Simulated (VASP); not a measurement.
A run of VASP 6.6.1 is set up as follows.

Contents of INCAR:

```
ALGO     = Normal         # electronic algorithm
EDIFF    = 1E-6           # SCF threshold, eV
ENCUT    = 520            # plane-wave cutoff, eV
GGA      = PE             # functional
ISIF     = 2              # what is computed and relaxed
ISMEAR   = -1             # smearing method
LASPH    = True           # aspherical terms in the spheres
LCHARG   = True           # write CHGCAR
LELF     = True           # ELF
LREAL    = False          # projectors in reciprocal space
LVHAR    = True         
LWAVE    = False          # write WAVECAR
NBANDS   = 26             # bands
NELM     = 80             # most SCF steps
PREC     = Accurate       # precision mode
SIGMA    = 0.05           # smearing width, eV
```

KPOINTS

```
k-points
0
Gamma
  6 6 4
```

Contents of POSCAR:

```
Rb
1.0
    5.1047240342      0.0000000000      0.0000000000
   -2.5523620171      4.4208206929      0.0000000000
    0.0000000000      0.0000000000     16.2203248457
Rb
4
Direct
    0.0000000000      0.0000000000      0.0000000000
    0.0000000000      0.0000000000      0.5000000000
    0.3333333333      0.6666666667      0.2500000000
    0.6666666667      0.3333333333      0.7500000000
```

Potentials or basis: VASP PAW PBE potentials, release 64 (Rb_sv).

Launch:

```console
$ cat potpaw_PBE.64/Rb_sv/POTCAR > POTCAR
$ mpirun -np 1 vasp_std > vasp.out
```

Task: Predict the band gap on the k mesh.

Result: Zero (bands 18 and 19 overlap by 2.08 eV).

Task: Estimate the pressure.

Result: 0.0 GPa.

Cost: the PBE single point behind this (4 atoms in its input) needed 4.7 min on one MPI rank of AMD EPYC 7R43 (Zen 3). The host was shared with other jobs, which can slow a run.
